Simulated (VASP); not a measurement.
Crystal: Ru.

```
Ru
1.0
    -1.52673    1.52673    1.52673
     1.52673   -1.52673    1.52673
     1.52673    1.52673   -1.52673
Ru
1
Direct
  0.00000 0.00000 0.00000
```

This isn't the form of Ru at room conditions, which is hcp.

Base run:

```yaml
Program: VASP 6.6.1
Functional: r2SCAN
Potentials_or_basis: VASP PAW PBE potentials, release 64 (Ru_pv)
Cutoff: 550 eV
k_mesh: 20 × 20 × 20
Occupations: gaussian, width 0.05 eV
Spin: no spin polarisation
```

Its results: band gap on the k mesh zero (bands 7 and 8 overlap by 3.51 eV); pressure -5.1 GPa.

Question: The run is repeated on the same cell with these changes: functional from r2SCAN to PBE; cutoff from 550 eV to 500 eV; k mesh from 20 × 20 × 20 to 10 × 10 × 10. What comes out?

Answer: Band gap on the k mesh zero (bands 7 and 8 overlap by 3.16 eV); pressure -0.1 GPa.

Several settings changed at once.

Caveats: the cell stands under tension (at least some runs); an empty level that is flat over the whole mesh can mark a ghost state of the potentials, or a narrow d or f band (at least some runs); the PAW data sets were made with another functional, which shifts forces and pressure a little (at least some runs).

Wall times: PBE single point, 3.8 s; r2SCAN single point, 1.8 min. They ran on one MPI rank of Intel Xeon 8481C. Launch command: `mpirun -np 1 vasp_std > vasp.out`. This isn't a like-for-like benchmark. The machines were shared with other jobs.
